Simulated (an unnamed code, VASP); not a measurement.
Two plane-wave programs on Zn4O

```
Zn O
1.0
     4.59010    0.00000    0.00000
    -2.29505    3.97515    0.00000
     0.00000    0.00000    5.34301
Zn O
4 1
Direct
  0.34825 0.00000 0.64930
  0.00000 0.34825 0.64930
  0.65175 0.65175 0.64930
  0.00000 0.00000 0.25277
  0.00000 0.00000 0.90333
```

Alike in both runs: functional PBE; k mesh 12 × 12 × 6; occupations gaussian, width 0.1 eV; no spin polarisation.

The unnamed code relaxed the structure, and its values are those at the end. VASP's run is a single point on that final structure, the one shown.

```csv
,VASP,unnamed code
version,VASP 6.6.1,unnamed code
potentials or method,"VASP PAW PBE potentials, release 64 (Zn, O)","scalar-relativistic, plane waves, PAW"
plane-wave cutoff (eV),520,420
valence electrons in the cell,54,54
```

|  | VASP | unnamed code | unnamed code less VASP |
| --- | --- | --- | --- |
| gap on the k mesh at the Fermi level (eV) | none | none | - |
| pressure (GPa) | 0.3 | 0.0 | -0.34 |
| rms of the force components (eV/Å) | 0.031 | 0.001 | -0.0302 |

A gap of «none» marks a metal or a gap that the smearing closes.

Cost of the runs:

|  | unnamed code | VASP |
| --- | --- | --- |
| wall time | 69 s | not given |
| run on | 1 thread | 1 core |
| processor | Intel Xeon 6975P-C (Granite Rapids) | Intel Xeon 8259CL |
| launch command | `dft run input.yaml --threads 1 --pin off --max-ram 2560MiB --backend cpu --events-out ev --progress --plain --runs-dir out` | `mpirun -np 1 vasp_std > vasp.out` |

Each run was timed once on a host shared with other jobs, which can slow it. The unnamed code's time covers its whole relaxation, of 4 steps. The unnamed code was a development build. These times show the scale of the cost.
